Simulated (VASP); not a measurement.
The system is CuNi6S16.

```xyz
23
Lattice="-3.9469 -2.2787 6.3875 3.9469 -2.2787 6.3875 0.0000 4.5575 6.3875" Properties=species:S:1:pos:R:3 pbc="T T T"
Cu   -3.9192    2.2747   12.7763
Ni    0.0077   -2.2776    6.3965
Ni    3.9428   -0.0247    9.5487
Ni   -1.9643   -1.1545   12.7401
Ni   -1.9525    3.4180    9.5726
Ni    1.9595   -1.1506   12.7783
Ni   -1.9660   -3.3945    9.5898
S    -0.0263    0.0200    3.7370
S     0.0329   -0.0064   13.2924
S    -0.8513   -2.7727   11.4572
S    -0.8771    1.8220    8.2904
S     2.7753    0.5628   11.4770
S    -1.1561   -1.6840    8.3126
S    -1.9548    2.1324   11.5337
S     2.0101   -0.1495    8.2616
S    -0.0105    0.0006    5.8754
S     0.0036    0.0063   15.4420
S     0.9097   -1.8192   10.8841
S     0.8895    2.7349    7.7031
S     1.1522    1.6985   10.9059
S    -2.8103   -0.6144    7.6597
S    -2.0153    0.1462   10.8761
S     1.9167   -2.1130    7.6854
```

| Item | Value |
| --- | --- |
| Program | VASP 6.6.1 |
| Task | relaxation of cell and atoms |
| Functional | PBEsol |
| Potentials or basis | VASP PAW PBE potentials, release 64 (Cu, Ni, S) |
| Cutoff | 600 eV |
| k mesh | 2 × 2 × 2, shifted |
| Occupations | gaussian, width 0.1 eV |
| Spin | no spin polarisation |

At the start: pressure -1.6 GPa; volume 14.99 Å³/atom.

Task: How do energy, volume and symmetry change on relaxing?

Result: Over 12 steps the energy falls by 8.3 meV/atom and the volume is 14.80 Å³/atom (-1.3 %); space group P1 (No. 1, to 0.1 Å) before, R-3 (No. 148, to 0.1 Å).

Step by step:
| step | energy change (eV) | largest force (eV/Å) | pressure (GPa) | volume (Å³) |
| --- | --- | --- | --- | --- |
| 1 | 0.0000 | 0.7670 | -1.58 | 344.69 |
| 2 | -0.1149 | 0.3935 | 1.42 | 337.35 |
| 3 | -0.1160 | 0.3717 | 1.14 | 337.99 |
| 4 | -0.1678 | 0.2482 | 0.14 | 340.46 |
| 5 | -0.1699 | 0.2474 | -0.09 | 341.07 |
| 6 | -0.1817 | 0.0971 | -0.20 | 341.03 |
| 7 | -0.1834 | 0.1506 | -0.24 | 341.01 |
| 8 | -0.1877 | 0.0902 | 0.20 | 339.73 |
| 9 | -0.1878 | 0.0847 | 0.26 | 339.57 |
| 10 | -0.1895 | 0.0692 | -0.04 | 340.28 |
| 11 | -0.1895 | 0.0583 | -0.01 | 340.20 |
| 12 | -0.1902 | 0.0238 | -0.02 | 340.32 |

Final structure:
```
Cu Ni S
1.0
    -3.93820   -2.27287    6.33641
     3.93710   -2.27362    6.33550
    -0.00121    4.54707    6.33614
Cu Ni S
1 6 16
Direct
  0.00043 0.00102 0.99888
  0.50020 0.50045 0.00007
  0.00025 0.00011 0.49985
  0.99964 0.50061 0.49955
  0.50000 0.00084 0.99951
  0.50006 0.00059 0.49976
  0.99979 0.50073 0.99984
  0.19650 0.19673 0.19639
  0.69465 0.69528 0.69444
  0.90531 0.69288 0.19953
  0.41379 0.18894 0.70087
  0.20042 0.90551 0.69189
  0.70149 0.41405 0.18830
  0.69229 0.20088 0.90483
  0.18782 0.70174 0.41318
  0.30529 0.30555 0.30528
  0.80364 0.80403 0.80308
  0.58625 0.81274 0.29826
  0.09466 0.30878 0.79948
  0.29872 0.58647 0.81227
  0.80018 0.09504 0.30736
  0.81201 0.29907 0.58579
  0.30813 0.80039 0.09409
```

Caveat: the k points lie up to 0.49 Å⁻¹ apart in the final cell, too coarse for converged energies and pressures of a metal; the PAW data sets were made with another functional, which shifts forces and pressure a little; the run has no spin polarisation.

Cost: the PBEsol cell relaxation behind this (23 atoms in its input) needed 41 min of wall time on one MPI rank of Intel Xeon 6975P-C (Granite Rapids). Launch command: `mpirun -np 1 vasp_std > vasp.out`. The host was shared with other jobs, which can slow a run.
